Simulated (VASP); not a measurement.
Crystal: MnS.

```
Mn S
1.0
     3.97600    0.00000    0.00000
    -1.98800    3.44332    0.00000
     0.00000    0.00000    6.43200
Mn S
2 2
Direct
  0.33333 0.66667 0.00000
  0.66667 0.33333 0.50000
  0.33333 0.66667 0.38500
  0.66667 0.33333 0.88500
```

```yaml
Program: VASP 6.6.1
Task: relaxation of cell and atoms
Functional: PBE
Potentials_or_basis: VASP PAW PBE potentials, release 64 (Mn_pv, S)
Cutoff: 600 eV
k_mesh: 10 × 10 × 6
Occupations: gaussian, width 0.05 eV
Spin: no spin polarisation
```

At the start: pressure -20.1 GPa; volume 22.01 Å³/atom.

Question: How do energy, volume and symmetry change on relaxing?

Answer: Over 18 steps the energy falls by 572.0 meV/atom and the volume is 15.53 Å³/atom (-29.5 %); space group P6_3mc (No. 186, to 0.1 Å) before and after.

Step by step:
```
step  energy change (eV)  largest force (eV/Å)  pressure (GPa)  volume (Å³)
   1              0.0000                0.1838          -20.14        88.06
   2             -2.0409                0.5151           13.64        57.29
   3             -2.2408                0.4115           -0.08        62.47
   4             -2.2397                0.4191            0.89        62.01
   5             -2.2479                0.1567            1.17        61.84
   6             -2.2519                0.0791            1.04        61.90
   7             -2.2594                0.0394           -0.54        62.68
   8             -2.2599                0.0217           -1.28        63.02
   9             -2.2653                0.0546           -1.28        63.02
  10             -2.2788                0.1299           -1.46        63.00
  11             -2.2750                0.0944           -1.79        62.88
  12             -2.2832                0.0969           -1.59        62.96
  13             -2.2874                0.0171            0.45        61.90
  14             -2.2878                0.0090           -0.04        62.14
  15             -2.2879                0.0129           -0.06        62.16
  16             -2.2880                0.0241           -0.09        62.17
  17             -2.2880                0.0161            0.00        62.13
  18             -2.2880                0.0096            0.07        62.10
```

Final structure:
```
CELL_PARAMETERS angstrom
3.46124 0.00000 0.00000
-1.73062 2.99752 0.00000
0.00000 0.00000 5.98594
ATOMIC_POSITIONS crystal
Mn 0.33333 0.66667 0.00971
Mn 0.66667 0.33333 0.50971
S 0.33333 0.66667 0.37529
S 0.66667 0.33333 0.87529
```

Caveat: the volume moved by over 15 % at a fixed basis, so the end points are rough; the run has no spin polarisation.

Run time: the PBE cell relaxation behind this (4 atoms in its input) needed 26 min on one MPI rank of Intel Xeon 8259CL. Launch command: `mpirun -np 1 vasp_std > vasp.out`. The host was shared, so the time is rough.
